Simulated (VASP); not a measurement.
Here is a VASP 6.6.1 calculation.

File INCAR:

```
SYSTEM = Ta
  PREC = Accurate
  ENCUT = 500
  EDIFF = 1E-6
  ISMEAR = -1
  SIGMA = 0.1
  LREAL = .FALSE.
  LASPH = .TRUE.
  NELM = 120
  ALGO = Normal
  ISIF = 2
  LWAVE = .FALSE.
  LCHARG = .TRUE.
  GGA = CA
  LELF = .TRUE.
  LVHAR = .TRUE.
  NBANDS = 12
  GGA_COMPAT = .FALSE.
```

Contents of KPOINTS:

```
Automatic mesh
0
G
  9 9 9
  0 0 0
```

Contents of POSCAR:

```
Ta
1.0
   -1.6262274508      1.6262274508      1.6262274508
    1.6262274508     -1.6262274508      1.6262274508
    1.6262274508      1.6262274508     -1.6262274508
Ta
1
Direct
    0.0000000000      0.0000000000      0.0000000000
```

Potentials or basis: VASP PAW LDA potentials, release 64 (Ta_pv).

The run is started by

```sh
$ cat potpaw_LDA.64/Ta_pv/POTCAR > POTCAR
$ mpirun -np 1 vasp_std > vasp.out
```

Problem. What does it give for the pressure?

Solution. 0.8 GPa.

Problem. Estimate the band gap on the k mesh.

Solution. Zero (an odd number of electrons rules out a gap without spin polarisation).

Caveat: spin-orbit coupling is left out, which moves the levels of the heavy elements.

Time and hardware: the LDA single point behind this needed 3.5 s on one MPI rank of Intel Xeon 8481C. The host was shared with other jobs, which can slow a run.
